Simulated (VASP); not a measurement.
Write the native input for VASP 6.6.1 that does the following.

- Task: single point
- Functional: PBE
- Potentials or basis: VASP PAW PBE potentials, release 64 (Ta_pv, Mo_sv, C)
- Cutoff: 600 eV
- k mesh: 4 × 4 × 3
- Occupations: gaussian, width 0.2 eV
- Spin: no spin polarisation
- Dipole correction: no
- Further INCAR settings: ALGO = Normal; EDIFF = 1e-06; NBANDS = 34

The structure of TaMo2C3 lies in POSCAR:

```
TaMo2C3
1.0
    4.1539865512      0.0000000000      0.0000000000
   -2.0769932756      3.5974578803      0.0000000000
    0.0000000000      0.0000000000      5.6434078490
Ta Mo C
1 2 3
Direct
    0.6666666667      0.3333333333      0.0000000000
    0.0000000000      0.0000000000      0.5000000000
    0.0000000000      0.0000000000      0.0000000000
    0.3333333333      0.6666666667      0.0000000000
    0.6666666667      0.3333333333      0.6165706774
    0.6666666667      0.3333333333      0.3834293226
```

The cell was generated, and may not be a known phase.

The input as run:

INCAR

```
SYSTEM = TaMo2C3
PREC = Accurate ; ENCUT = 600
EDIFF = 1E-6 ; ISMEAR = 0
SIGMA = 0.2 ; LREAL = .FALSE.
LASPH = .TRUE. ; NELM = 120
ALGO = Normal ; ISIF = 2
LWAVE = .FALSE. ; LCHARG = .FALSE.
GGA = PE ; NBANDS = 34
GGA_COMPAT = .FALSE.
```

KPOINTS

```
regular mesh
0
G
  4 4 3
  0 0 0
```

Potentials or basis: VASP PAW PBE potentials, release 64 (Ta_pv, Mo_sv, C).

Launch:

```sh
$ cat potpaw_PBE.64/Ta_pv/POTCAR potpaw_PBE.64/Mo_sv/POTCAR potpaw_PBE.64/C/POTCAR > POTCAR
$ mpirun -np 1 vasp_std > vasp.out
```

It gave:

```
Pressure               : 0.2 GPa
Largest force          : 0.107 eV/Å
Band gap on the k mesh : zero (an odd number of electrons rules out a gap without spin polarisation)
```

Caveat: the k points lie up to 0.44 Å⁻¹ apart, too coarse for converged energies and pressures of a metal; spin-orbit coupling is left out, which moves the levels of the heavy elements; an odd number of electrons without spin polarisation forces a metal; a magnetic or distorted state may lie lower.

Wall time 35 s on 1 thread of Intel(R) Xeon(R) Processor (Emerald Rapids), with other jobs on the host, peak memory 0.24 GiB.
